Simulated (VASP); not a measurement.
Here is a VASP 6.6.1 calculation.

File INCAR:

```
PREC = Accurate ; ENCUT = 600
EDIFF = 1E-6 ; ISMEAR = 0
SIGMA = 0.01 ; LREAL = False
LASPH = True ; NELM = 120
ALGO = Normal ; ISIF = 2
LWAVE = False ; LCHARG = False
GGA = PE ; NBANDS = 25
GGA_COMPAT = False
```

Contents of KPOINTS:

```
Automatic mesh
0
Gamma
  5 5 5
```

POSCAR

```
KAgF2
1.0
    1.8256097125      1.0540162590      5.7317525512
   -1.8256097125      1.0540162590      5.7317525512
    0.0000000000     -2.1080325179      5.7317525512
K Ag F
1 1 2
Direct
    1.0000000000      0.0000000000      0.0000000000
    0.5000000000      0.5000000000      0.5000000000
    0.2438231137      0.2438231137      0.2438231137
    0.7561768863      0.7561768863      0.7561768863
```

Potentials or basis: VASP PAW PBE potentials, release 64 (K_sv, Ag, F).

The run is started by

```sh
$ cat potpaw_PBE.64/K_sv/POTCAR potpaw_PBE.64/Ag/POTCAR potpaw_PBE.64/F/POTCAR > POTCAR
$ mpirun -np 1 vasp_std > vasp.out
```

**Question.** Estimate the pressure.

**Answer.** 3.1 GPa.

**Question.** What does it give for the band gap on the k mesh?

**Answer.** 1.76 eV (least direct gap 1.83 eV).

**Question.** Predict the largest force.

**Answer.** 0.058 eV/Å.

Stress tensor (GPa, compression positive):
```
3.14 0.00 0.00
0.00 3.14 0.00
0.00 0.00 2.94
```

Caveat: the cell stands under pressure. A k mesh can miss the band edges.

The PBE single point behind this (4 atoms in its input) took 2 min on one MPI rank of Intel Xeon (Emerald Rapids). The host was shared, so the time is rough.
